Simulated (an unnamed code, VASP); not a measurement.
# One calculation of Ag, two programs

```
Ag
1.0
     2.90370    0.00000    0.00000
    -1.45185    2.51467    0.00000
     0.00000    0.00000    4.74785
Ag
2
Direct
  0.33333 0.66667 0.25000
  0.66667 0.33333 0.75000
```

Alike in both runs: task single point; functional r2SCAN; k mesh 24 × 24 × 14; occupations gaussian, width 0.15 eV; no spin polarisation.

|  | VASP | unnamed code |
| --- | --- | --- |
| version | VASP 6.6.1 | unnamed code |
| potentials or method | VASP PAW PBE potentials, release 64 (Ag) | scalar-relativistic, plane waves, PAW |
| plane-wave cutoff (eV) | 520 | 500 |
| valence electrons in the cell | 22 | 38 |

```csv
,VASP,unnamed code,unnamed code less VASP
gap on the k mesh at the Fermi level (eV),none,none,-
pressure (GPa),0.0,-0.1,-0.14
"traceless stress, the component that is largest in VASP (GPa)",0.36,0.36,+0.005
```

VASP's potentials were made for PBE, not for r2SCAN. A gap of «none» marks a metal or a gap that the smearing closes. With one functional, cell and mesh, what is left measures potentials, basis and numerics. VASP's potentials hold 22 valence electrons a cell and the unnamed code's 38, so a difference there can come from the potentials and not from the codes.

Run times:

|  | VASP | unnamed code |
| --- | --- | --- |
| wall time | not given | 31 s |
| run on | 1 core | 1 thread |
| processor | Intel Xeon Platinum 8375C (Ice Lake) | Intel Xeon Platinum 8488C (Sapphire Rapids) |
| launch command | `mpirun -np 1 vasp_std > vasp.out` | `dft run input.yaml --threads 1 --pin off --max-ram 2560MiB --backend cpu --events-out ev --progress --plain --runs-dir out` |

Each run was timed once on a host shared with other jobs, which can slow it. A run may also have computed things that aren't shown. The unnamed code was a development build. These times show the scale of the cost.
